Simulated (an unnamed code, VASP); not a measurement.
**SiGe2: VASP beside the unnamed code**

Contents of INCAR:

```
ALGO     = Normal         # electronic algorithm
EDIFF    = 1E-7           # SCF threshold, eV
EDIFFG   = -0.08          # ionic threshold
ENCUT    = 600            # plane-wave cutoff, eV
GGA      = PE             # functional
IBRION   = 2              # ionic algorithm
ISIF     = 3              # what is computed and relaxed
ISMEAR   = 0              # smearing method
LASPH    = True           # aspherical terms in the spheres
LCHARG   = False          # write CHGCAR
LREAL    = False          # projectors in reciprocal space
LWAVE    = False          # write WAVECAR
NELM     = 60             # most SCF steps
NSW      = 36             # ionic steps
PREC     = Accurate       # precision mode
SIGMA    = 0.2            # smearing width, eV
```

Contents of KPOINTS:

```
k-points
0
Gamma
  5 5 2
```

File POSCAR:

```
SiGe2
1.0
    3.9400000000      0.0000000000      0.0000000000
   -1.9700000000      3.4121400900      0.0000000000
    0.0000000000      0.0000000000      9.6500000000
Si Ge
2 4
Direct
    0.0000000000      0.0000000000      0.1250000000
    0.0000000000      0.0000000000      0.8750000000
    0.6666666700      0.3333333300      0.2083000000
    0.6666666700      0.3333333300      0.4583000000
    0.3333333300      0.6666666700      0.7917000000
    0.3333333300      0.6666666700      0.5417000000
```

Input for the unnamed code:

```yaml
crystal:
  lattice:
    - [3.94, 0.0, 0.0]
    - [-1.97, 3.41214009, 0.0]
    - [0.0, 0.0, 9.65]
  atoms:
    - { symbol: Si, position: [0.0, 0.0, 0.125] }
    - { symbol: Si, position: [0.0, 0.0, 0.875] }
    - { symbol: Ge, position: [0.66666667, 0.33333333, 0.2083] }
    - { symbol: Ge, position: [0.66666667, 0.33333333, 0.4583] }
    - { symbol: Ge, position: [0.33333333, 0.66666667, 0.7917] }
    - { symbol: Ge, position: [0.33333333, 0.66666667, 0.5417] }
basis:
  ecutwfc: 420
kpoints:
  mp_grid: { grid: [5, 5, 2] }
hamiltonian:
  xc: pbe
scf:
  occupations: { method: gaussian, width: 0.2 }
  lower_state_search: "off"
output:
  forces: true
  stress: true
  eigenvalues: true
relax:
  adjacent_minimum: "off"
  f_tol: 0.08
  max_steps: 16
  cell: { stress_tol: 0.8 }
```

Alike in both runs: task relaxation of cell and atoms; functional PBE; k mesh 5 × 5 × 2; occupations gaussian, width 0.2 eV; no spin polarisation.

```csv
,VASP,unnamed code
version,VASP 6.6.1,unnamed code
potentials or method,"VASP PAW PBE potentials, release 64 (Si, Ge_d)","scalar-relativistic, plane waves, PAW"
plane-wave cutoff (eV),600,420
valence electrons in the cell,64,64
```

The unnamed code gave:

* gap on the k mesh at the Fermi level, each at its own relaxed structure (eV): 0.40
* relaxed volume (Å³/atom): 22.61
* relaxed length of the cell vector where the two differ most in proportion (Å): 4.009

**Question.** Estimate VASP's values.

**Answer.** gap on the k mesh at the Fermi level, each at its own relaxed structure (eV): 0.42; relaxed volume (Å³/atom): 22.54; relaxed length of the cell vector where the two differ most in proportion (Å): 4.003.

Run times:

|  | VASP | unnamed code |
| --- | --- | --- |
| wall time | not given | 32 s |
| run on | 1 core | 1 thread |
| processor | Intel Xeon 6975P-C (Granite Rapids) | Intel Xeon at 2.5 GHz (Skylake/Cascade Lake) |
| launch command | `mpirun -np 1 vasp_std > vasp.out` | `dft run input.yaml --threads 1 --pin off --max-ram 2560MiB --backend cpu --events-out ev --progress --plain --runs-dir out` |

Each time is that of a single run on a shared host, so it is rough. The unnamed code's time covers its whole relaxation, of 4 steps. The unnamed code was a development build. These times show the scale of the cost.
